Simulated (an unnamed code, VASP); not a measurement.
**Two plane-wave programs on WSe2**

The input POSCAR:

```
WSe2
1.0
    3.5026378621      0.0000000000      0.0000000000
   -1.7513189311      3.0333733688      0.0000000000
    0.0000000000      0.0000000000     14.9476362673
W Se
1 2
Direct
    0.0000000000      0.0000000000      0.0000000000
    0.3333333333      0.6666666667      0.0997865200
    0.3333333333      0.6666666667      0.9002134800
```

The input INCAR.step1:

```
SYSTEM = WSe2
PREC = Accurate
ENCUT = 520
ISMEAR = 0
SIGMA = 0.05
LREAL = .FALSE.
LASPH = .TRUE.
NELM = 60
NBANDS = 20
GGA = PE
ALGO = Normal
EDIFF = 1E-4
LWAVE = .TRUE.
LCHARG = .FALSE.
```

INCAR.step2

```
SYSTEM = WSe2
PREC = Accurate
ENCUT = 520
EDIFF = 1E-6
ISMEAR = 0
SIGMA = 0.05
LREAL = .FALSE.
LASPH = .TRUE.
NELM = 60
ALGO = Normal
ISIF = 2
LWAVE = .FALSE.
LCHARG = .FALSE.
METAGGA = R2SCAN
LMIXTAU = .TRUE.
NBANDS = 20
ISTART = 1
```

KPOINTS

```
Automatic mesh
0
G
  12 12 2
  0 0 0
```

Input for the unnamed code:

```yaml
crystal:
  lattice:
    - [3.5026378621, 0.0, 0.0]
    - [-1.7513189311, 3.0333733688, 0.0]
    - [0.0, 0.0, 14.9476362673]
  atoms:
    - { symbol: W, position: [0.0, 0.0, 0.0] }
    - { symbol: Se, position: [0.3333333333, 0.6666666667, 0.09978652] }
    - { symbol: Se, position: [0.3333333333, 0.6666666667, 0.90021348] }
basis:
  ecutwfc: 500
kpoints:
  mp_grid: { grid: [12, 12, 2] }
hamiltonian:
  xc: r2scan
scf:
  occupations: { method: gaussian, width: 0.05 }
output:
  forces: true
  stress: true
  eigenvalues: true
```

Alike in both runs: task single point; functional r2SCAN; k mesh 12 × 12 × 2; occupations gaussian, width 0.05 eV; no spin polarisation.

```csv
,VASP,unnamed code
version,VASP 6.6.1,unnamed code
potentials or method,"VASP PAW PBE potentials, release 64 (W_sv, Se)","scalar-relativistic, plane waves, PAW"
plane-wave cutoff (eV),520,500
valence electrons in the cell,26,46
```

```csv
,VASP,unnamed code,unnamed code less VASP
gap on the k mesh at the Fermi level (eV),0.08,0.08,+0.009
least direct gap on the mesh (eV),0.95,0.95,-0.001
rms of the force components (eV/Å),1.063,1.042,-0.0213
```

VASP's potentials were made for PBE, not for r2SCAN. Atom by atom the forces differ by 0.021 eV/Å (rms over components). VASP's potentials hold 26 valence electrons a cell and the unnamed code's 46, so a difference there can come from the potentials and not from the codes.

Spin-orbit coupling is off throughout.

Time and hardware:

|  | unnamed code | VASP |
| --- | --- | --- |
| wall time | 46 s | not given |
| run on | 1 thread | 1 core |
| processor | Intel Xeon at 2.5 GHz (Skylake/Cascade Lake) | AMD EPYC 9R45 (Zen 5) |
| launch command | `dft run input.yaml --threads 1 --pin off --max-ram 2560MiB --backend cpu --events-out ev --progress --plain --runs-dir out` | `mpirun -np 1 vasp_std > vasp.out` |

Each run was timed once on a host shared with other jobs, which can slow it. A run may also have computed things that aren't shown. The unnamed code was a development build.
